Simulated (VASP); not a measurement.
Write the native input for VASP 6.6.1 that does the following.

```
Task                   : single point
Functional             : LDA
Potentials or basis    : VASP PAW LDA potentials, release 64 (Pd)
Cutoff                 : 520 eV
k mesh                 : 13 × 10 × 1
Occupations            : fermi-dirac, width 0.1 eV
Spin                   : no spin polarisation
Dipole correction      : yes
Further INCAR settings : ALGO = Normal; EDIFF = 1e-07; NBANDS = 33
```

The structure of Pd lies in POSCAR:

```
Pd
1.0
    2.7166425919      0.0000000000      0.0000000000
    0.0000000000      3.8419127976      0.0000000000
    0.0000000000      0.0000000000     21.4333000000
Pd
5
Direct
    0.0000000000      0.0000000000      0.3776632539
    0.5000000000      0.5000000000      0.4346504698
    0.0000000000      0.0000000000      0.5000000003
    0.5000000000      0.5000000000      0.5653495298
    0.0000000000      0.0000000000      0.6223367462
```

The input as run:

INCAR

```
SYSTEM = Pd
PREC = Accurate
ENCUT = 520
EDIFF = 1E-7
ISMEAR = -1
SIGMA = 0.1
LREAL = .False.
LASPH = .True.
NELM = 80
ALGO = Normal
ISIF = 2
LWAVE = .False.
LCHARG = .False.
LDIPOL = .True.
IDIPOL = 3
DIPOL = 0.5 0.5 0.500
GGA = CA
NBANDS = 33
```

KPOINTS

```
regular mesh
0
Gamma
  13 10 1
  0 0 0
```

Potentials or basis: VASP PAW LDA potentials, release 64 (Pd).

The run is started by

```console
$ cat potpaw_LDA.64/Pd/POTCAR > POTCAR
$ mpirun -np 1 vasp_std > vasp.out
```

Results of the run:

```yaml
Largest_force: 0.011 eV/Å
Band_gap_on_the_k_mesh: zero (bands 25 and 26 overlap by 0.51 eV)
```

Wall time 4.6 min on 1 thread of AMD EPYC 9R45 (Zen 5) (shared host), peak memory 0.33 GiB.
